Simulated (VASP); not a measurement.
# CuO (Cc) in VASP: a series of runs, part 2 of 2

VASP 6.6.1. The steps go on from the part before.

**5. Single point, PBEsol+U, collinear spin**

File INCAR:

```
PREC = Accurate
ENCUT = 600
EDIFF = 1E-6
ISMEAR = 0
SIGMA = 0.05
LREAL = F
LASPH = T
NELM = 200
ALGO = Normal
ISIF = 2
LWAVE = F
LCHARG = T
ISPIN = 2
MAGMOM = 0.42 -0.42 0 0
LORBIT = 11
LMAXMIX = 4
LDAU = T
LDAUTYPE = 2
LDAUL = 2 -1
LDAUU = 2 0
LDAUJ = 0 0
LDAUPRINT = 1
GGA = PS
LELF = T
LVHAR = T
NBANDS = 29
GGA_COMPAT = F
```

File KPOINTS:

```
regular mesh
0
Gamma
  7 7 4
```

File POSCAR:

```
CuO
1.0
    2.3446497600     -1.7133998200      0.0000000000
    2.3446497600      1.7133998200      0.0000000000
   -0.8605499100      0.0000000000      5.0594394800
Cu O
2 2
Direct
    0.0032000000      0.4968000000      0.0000000000
    0.4968000000      0.0032000000      0.5000000000
    0.5714000000      0.4056000000      0.2537000000
    0.4056000000      0.5714000000      0.7537000000
```

Potentials or basis: VASP PAW PBE potentials, release 64 (Cu, O).

The run is started by

```console
$ cat potpaw_PBE.64/Cu/POTCAR potpaw_PBE.64/O/POTCAR > POTCAR
$ mpirun -np 1 vasp_std > vasp.out
```

OUTCAR:

```text
PREC = Accurate
   ENCUT = 600
   EDIFF = 1E-6
   ISMEAR = 0
   LREAL = F
   LASPH = T
   NELM = 200
   ISIF = 2
   ISPIN = 2
   LORBIT = 11
   GGA = PS

 ion  position               nearest neighbor table
   1  0.003  0.497  0.000-   4 1.91   3 1.93   4 1.98   3 2.02
   2  0.497  0.003  0.500-   3 1.91   4 1.93   3 1.98   4 2.02
   3  0.571  0.406  0.254-   2 1.91   1 1.93   2 1.98   1 2.02
   4  0.406  0.571  0.754-   1 1.91   2 1.93   1 1.98   2 2.02

  LATTYP: Found a base centered monoclinic cell.
 ALAT       =     4.6892995200
 B/A-ratio  =     0.7307700490
 C/A-ratio  =     1.0944283419
 COS(beta)  =    -0.1676798045

  Lattice vectors:

 A1 = (   2.3446497600,  -1.7133998200,   0.0000000000)
 A2 = (   2.3446497600,   1.7133998200,   0.0000000000)
 A3 = (  -0.8605499100,   0.0000000000,   5.0594394800)

Analysis of symmetry for initial positions (statically):
=====================================================================
 Subroutine PRICEL returns:
 Original cell was already a primitive cell.

 Routine SETGRP: Setting up the symmetry group for a
 base centered monoclinic supercell.

 Subroutine GETGRP returns: Found  2 space group operations
 (whereof  1 operations were pure point group operations)
 out of a pool of  4 trial point group operations.

The static configuration has the point symmetry C_1 .
 The point group associated with its full space group is C_1h.

Analysis of symmetry for dynamics (positions and initial velocities):
=====================================================================
 Subroutine PRICEL returns:
 Original cell was already a primitive cell.

 Routine SETGRP: Setting up the symmetry group for a
 base centered monoclinic supercell.

 Subroutine GETGRP returns: Found  2 space group operations
 (whereof  1 operations were pure point group operations)
[... 228 lines left out ...]
  o =  0.9833  v =  0.0000  0.0000  0.0000  0.0000  0.0000  0.2540  0.3354 -0.1903  0.8459 -0.2668      0.0000  0.0000  0.0000  0.0000  0.0000  0.0000  0.0000  0.0000  0.0000  0.0000

 number of electron      33.9999993 magnetization       0.0000000

 Free energy of the ion-electron system (eV)
  ---------------------------------------------------
  ext. energy  EPLUGINS =         0.00000000
  ---------------------------------------------------
  free energy    TOTEN  =       -19.99639914 eV

  energy without entropy =      -19.99587221  energy(sigma->0) =      -19.99613567

 E-fermi :   5.3319     XC(G=0): -12.1421

 val. band max:        5.2560138138   @ k =  -0.2857  -0.0000   0.2500
 cond. band min:       5.3344385699   @ k =   0.0000   0.0000   0.0000
 fundamental gap:      0.0784247561
 Fermi energy:         5.3319165443

 spin component 1

 k-point     1 :       0.0000    0.0000    0.0000
  band No.  band energies     occupation
      1     -14.2410      1.00000
      2     -12.8699      1.00000
      3      -2.7790      1.00000
      4      -0.6954      1.00000
      5       0.2849      1.00000
      6       1.4074      1.00000
[... 1529 lines left out ...]
     28      23.6077      0.00000
     29      25.4363      0.00000

 [... further k-points ...]
[... 5 lines left out ...]
  --------------------------------------------------------------------------------------
  -------------------------------------------------------------------------------------
  Total       -1.0780853     -0.4788018     -1.0362803      0.0000000      0.0000000     -0.1665321
  in kB      -42.4907707    -18.8711022    -40.8431046      0.0000000      0.0000000     -6.5635587
  external PRESSURE =     -34.0683259 kB  Pullay stress =       0.0000000 kB

 VOLUME and BASIS-vectors are now :
 -----------------------------------------------------------------------------
  energy-cutoff  :      600.00
  volume of cell :       40.65
      direct lattice vectors                 reciprocal lattice vectors
     2.344649760 -1.713399820  0.000000000     0.213251467 -0.291817470  0.036271514
     2.344649760  1.713399820  0.000000000     0.213251467  0.291817470  0.036271514
    -0.860549910  0.000000000  5.059439480     0.000000000  0.000000000  0.197650353

 POSITION                                       TOTAL-FORCE (eV/Angst)
 -----------------------------------------------------------------------------------
      1.17232      0.84573      0.00000        -0.610900      0.291886      0.268577
      0.74205     -0.84573      2.52972        -0.610900     -0.291886      0.268577
      2.07240     -0.28408      1.28358         0.610900      0.245671     -0.268577
      1.64213      0.28408      3.81330         0.610900     -0.245671     -0.268577
 -----------------------------------------------------------------------------------
    total drift:                               -0.000051      0.000000      0.000372

  FREE ENERGIE OF THE ION-ELECTRON SYSTEM (eV)
  ---------------------------------------------------
  free  energy   TOTEN  =       -19.9963991411 eV

  energy  without entropy=      -19.9958722054  energy(sigma->0) =      -19.99613567

 total charge

# of ion       s       p       d       tot
------------------------------------------
    1        0.382   0.393   9.152   9.927
    2        0.382   0.393   9.152   9.927
    3        1.559   3.387   0.000   4.946
    4        1.559   3.387   0.000   4.946
--------------------------------------------------
tot          3.882   7.559  18.305  29.746

 magnetization (x)

# of ion       s       p       d       tot
------------------------------------------
    1       -0.006  -0.006   0.460   0.448
    2        0.006   0.006  -0.460  -0.448
    3       -0.000  -0.004   0.000  -0.004
    4        0.000   0.004   0.000   0.004
--------------------------------------------------
tot          0.000   0.000   0.000   0.000
```

OSZICAR:

```text
N       E                     dE             d eps       ncg     rms          rms(c)
DAV:   1     0.317584931914E+03    0.31758E+03   -0.17323E+04  7663   0.209E+03
DAV:   2     0.175338672395E+02   -0.30005E+03   -0.26934E+03  7035   0.400E+02
DAV:   3    -0.234622199036E+02   -0.40996E+02   -0.38289E+02  7800   0.149E+02
DAV:   4    -0.248135747455E+02   -0.13514E+01   -0.13412E+01  8511   0.299E+01
DAV:   5    -0.248349242596E+02   -0.21350E-01   -0.21347E-01  8214   0.356E+00    0.163E+01
DAV:   6    -0.220597377334E+02    0.27752E+01   -0.24807E+01  9613   0.130E+02    0.121E+01
DAV:   7    -0.199257770367E+02    0.21340E+01   -0.62484E+00  8675   0.905E+01    0.252E+00
DAV:   8    -0.200118704797E+02   -0.86093E-01   -0.96173E-01  9277   0.785E+00    0.204E+00
DAV:   9    -0.199963178697E+02    0.15553E-01   -0.18667E-01 10790   0.110E+01    0.783E-01
DAV:  10    -0.199931553179E+02    0.31626E-02   -0.39165E-02 11751   0.482E+00    0.607E-01
DAV:  11    -0.199962708627E+02   -0.31155E-02   -0.11480E-02 10736   0.240E+00    0.277E-01
DAV:  12    -0.199963119354E+02   -0.41073E-04   -0.24577E-03 11202   0.152E+00    0.398E-02
DAV:  13    -0.199963983779E+02   -0.86442E-04   -0.57917E-04  8587   0.199E-01    0.319E-02
DAV:  14    -0.199963995515E+02   -0.11736E-05   -0.33847E-05 11063   0.904E-02    0.781E-03
DAV:  15    -0.199963991411E+02    0.41046E-06   -0.43550E-06  9061   0.471E-02
   1 F= -.19996399E+02 E0= -.19996136E+02  d E =-.526936E-03  mag=     0.0000
```

Run time: 3.5 min. Hardware: 1 thread of Oxide Virtual Turin-like, shared host; peak memory 0.23 GiB.

What came out:

| Item | Value |
| --- | --- |
| Free energy | -19.9964 eV |
| Pressure | -3.4 GPa |
| Largest force | 0.728 eV/Å |
| Band gap on the k mesh | 0.03 eV (least direct gap 0.53 eV) |
| Net moment | 0.00 μB per cell |
| Site moments | Cu +0.45, -0.45; O -0.00, +0.00 μB |
| Valence electrons inside the program's atomic spheres | Cu 9.93; O 4.95 |

Forces in eV/Å, atoms in the order of the input:
```
Cu  -0.611  0.292  0.269
Cu  -0.611 -0.292  0.269
O    0.611  0.246 -0.269
O    0.611 -0.246 -0.269
```

Eigenvalues of the final occupation matrices:
```csv
site,spin,trace,eigenvalues
site 1 d,1,4.82,0.94 0.96 0.96 0.97 0.98
site 1 d,2,4.36,0.51 0.94 0.96 0.97 0.97
site 2 d,1,4.36,0.51 0.94 0.96 0.97 0.97
site 2 d,2,4.82,0.94 0.96 0.96 0.97 0.98
```

Caveat: the cell stands under tension; the smearing spreads over this small gap; semilocal functionals underestimate gaps, and a narrow one can read as zero; the PAW data sets were made with another functional, which shifts forces and pressure a little.

The gap in the log of VASP goes by the Fermi energy; the results here count the filled bands.